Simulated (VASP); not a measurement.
Here is a VASP 6.6.1 calculation.

POSCAR

```
GaN
1.0
    0.0224895254      2.2714420690      2.2714420690
    2.2714420690      0.0224895254      2.2714420690
    2.2714420690      2.2714420690      0.0224895254
Ga N
1 1
Direct
    0.0006617303      0.0006617303      0.0006617303
    0.2493382697      0.2493382697      0.2493382697
```

Contents of INCAR.step1:

```
PREC = Accurate
ENCUT = 520
EDIFF = 1E-5
ISMEAR = 0
SIGMA = 0.01
LREAL = False
LASPH = True
NELM = 80
ALGO = Normal
ISIF = 2
LWAVE = True
LCHARG = False
NBANDS = 16
GGA = PE
```

File INCAR.step2:

```
PREC = Accurate
ENCUT = 520
EDIFF = 1E-6
ISMEAR = 0
SIGMA = 0.01
LREAL = False
LASPH = True
NELM = 80
ALGO = Normal
ISIF = 2
LWAVE = False
LCHARG = False
GGA = PE
LHFCALC = True
HFSCREEN = 0.2079
PRECFOCK = Normal
NBANDS = 16
ISTART = 1
```

KPOINTS

```
regular mesh
0
Gamma
  6 6 6
```

Potentials or basis: VASP PAW PBE potentials, release 64 (Ga_d, N).

The run is started by

```console
$ cat potpaw_PBE.64/Ga_d/POTCAR potpaw_PBE.64/N/POTCAR > POTCAR
$ cp INCAR.step1 INCAR
$ mpirun -np 1 vasp_std > vasp.out
$ cp INCAR.step2 INCAR
$ mpirun -np 1 vasp_std > vasp.out
```

**Question.** What does it give for the largest force?

**Answer.** 0.004 eV/Å.

**Question.** Predict the band gap on the k mesh.

**Answer.** 2.87 eV.

**Question.** What does it give for the pressure?

**Answer.** -2.9 GPa.

Stress tensor (GPa, compression positive):
```
-2.91 -1.61 -1.61
-1.61 -2.91 -1.61
-1.61 -1.61 -2.91
```

Caveat: the cell differs from its parent crystal (strain along [111] +1.5%); the structure was generated, so it needn't be the stable form of GaN; the PAW data sets were made with another functional, which shifts forces and pressure a little.

Timing: the HSE06 single point behind this (2 atoms in its input) took 81 min (wall time) on one MPI rank of AMD EPYC 7R43 (Zen 3). The host was shared, so the time is rough.
